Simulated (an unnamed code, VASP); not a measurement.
**Si in VASP and in the unnamed code**

Contents of INCAR:

```
PREC = Accurate ; ENCUT = 520
EDIFF = 1E-6 ; ISMEAR = 0
SIGMA = 0.05 ; LREAL = F
LASPH = T ; NELM = 80
ALGO = Normal ; ISIF = 2
LWAVE = F ; LCHARG = T
LELF = T ; LVHAR = T
NBANDS = 16
```

KPOINTS

```
Automatic mesh
0
Gamma
  10 10 6
```

File POSCAR:

```
Si
1.0
    0.0000000000     -2.7007989451     -2.7007989451
    0.0000000000      2.7007989451     -2.7007989451
    5.2757406594      0.0000000000      0.0000000000
Si
4
Direct
    0.5000000000      0.5000000000     -0.0183279100
    0.0000000000      0.0000000000      0.5183279100
    0.0000000000      0.5000000000      0.2500000000
    0.5000000000      0.0000000000      0.7500000000
```

Input for the unnamed code:

```yaml
crystal:
  lattice:
    - [0.0, -2.7007989451, -2.7007989451]
    - [0.0, 2.7007989451, -2.7007989451]
    - [5.2757406594, 0.0, 0.0]
  atoms:
    - { symbol: Si, position: [0.5, 0.5, -0.01832791] }
    - { symbol: Si, position: [0.0, 0.0, 0.51832791] }
    - { symbol: Si, position: [0.0, 0.5, 0.25] }
    - { symbol: Si, position: [0.5, 0.0, 0.75] }
basis:
  ecutwfc: 420
kpoints:
  mp_grid: { grid: [10, 10, 6] }
hamiltonian:
  xc: lda
  pseudopotentials: { kind: paw, paw: { folder: soft_1 } }
scf:
  occupations: { method: gaussian, width: 0.05 }
output:
  forces: true
  stress: true
  eigenvalues: true
```

Change from the starting cell: mode 6 frozen in at -0.099 Å, normal strain along x -0.0233.

Alike in both runs: task single point; functional LDA; k mesh 10 × 10 × 6; occupations gaussian, width 0.05 eV; no spin polarisation.

```csv
,VASP,unnamed code
version,VASP 6.6.1,unnamed code
potentials or method,"VASP PAW LDA potentials, release 64 (Si), cutoff 520 eV","scalar-relativistic, plane waves, PAW"
valence electrons in the cell,16,16
```

```tsv
	VASP	unnamed code	unnamed code less VASP
gap on the k mesh at the Fermi level (eV)	0.15	0.16	+0.004
least direct gap on the mesh (eV)	0.38	0.38	+0.004
pressure (GPa)	2.9	2.8	-0.06
traceless stress, the component that is largest in VASP (GPa)	0.66	0.66	+0.001
rms of the force components (eV/Å)	0.693	0.693	-0.0002
```

LDA's correlation is that of Perdew and Zunger in VASP and of Perdew and Wang (1992) in the unnamed code. Atom by atom the forces differ by 0.000 eV/Å (rms over components).

Cost of the runs:

- unnamed code: 16 s of wall time on 1 thread of an Arm Neoverse N1, started by `dft run input.yaml --threads 1 --pin off --max-ram 2048MiB --backend cpu --events-out ev --progress --plain --runs-dir out`.

Each time is that of a single run on a shared host, so it is rough. A run may also have computed things that aren't shown. The unnamed code was a development build. These times show the scale of the cost.
